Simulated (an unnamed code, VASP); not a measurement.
**TiAl2 in VASP and in the unnamed code**

```xyz
6
Lattice="1.8788 -5.8094 0.0000 1.8788 5.8094 0.0000 0.0000 0.0000 3.8233" Properties=species:S:1:pos:R:3 pbc="T T T"
Ti    1.8788   -1.8132    0.0000
Ti    1.8788    1.8132    0.0000
Al    0.0000    0.0000    0.0000
Al    1.8788   -3.7991    1.9117
Al    1.8788    3.7991    1.9117
Al    1.8788    0.0000    1.9117
```

Change from the starting cell: volume 13.910 Å^3 an atom, stretch along c over the lengths across it, relative to the relaxed cell 1.0000.

Alike in both runs: task single point; functional LDA; k mesh 12 × 12 × 12; occupations gaussian, width 0.15 eV; no spin polarisation.

|  | VASP | unnamed code |
| --- | --- | --- |
| version | VASP 6.6.1 | unnamed code |
| potentials or method | VASP PAW LDA potentials, release 64 (Ti_sv, Al) | scalar-relativistic, plane waves, PAW |
| plane-wave cutoff (eV) | 520 | 520 |
| valence electrons in the cell | 36 | 36 |

|  | VASP | unnamed code | unnamed code less VASP |
| --- | --- | --- | --- |
| gap on the k mesh at the Fermi level (eV) | none | none | - |
| pressure (GPa) | 12.2 | 12.0 | -0.27 |
| traceless stress, the component that is largest in VASP (GPa) | -0.42 | -0.41 | +0.014 |
| rms of the force components (eV/Å) | 0.057 | 0.054 | -0.0029 |

The unnamed code warns that its potentials were made for another functional, while VASP's fit it. LDA's correlation is that of Perdew and Zunger in VASP and of Perdew and Wang (1992) in the unnamed code. Atom by atom the forces differ by 0.003 eV/Å (rms over components). A gap of «none» marks a metal or a gap that the smearing closes.

How long it took:

- unnamed code: 13 s of wall time on 4 threads of an Arm Neoverse V1, started by `dft run input.yaml --threads 4 --pin off --max-ram 8192MiB --backend cpu --events-out ev --progress --plain --runs-dir out`.

Each time is that of a single run on a shared host, so it is rough. A time includes anything else that the run computed. The unnamed code was a development build. These times show the scale of the cost.
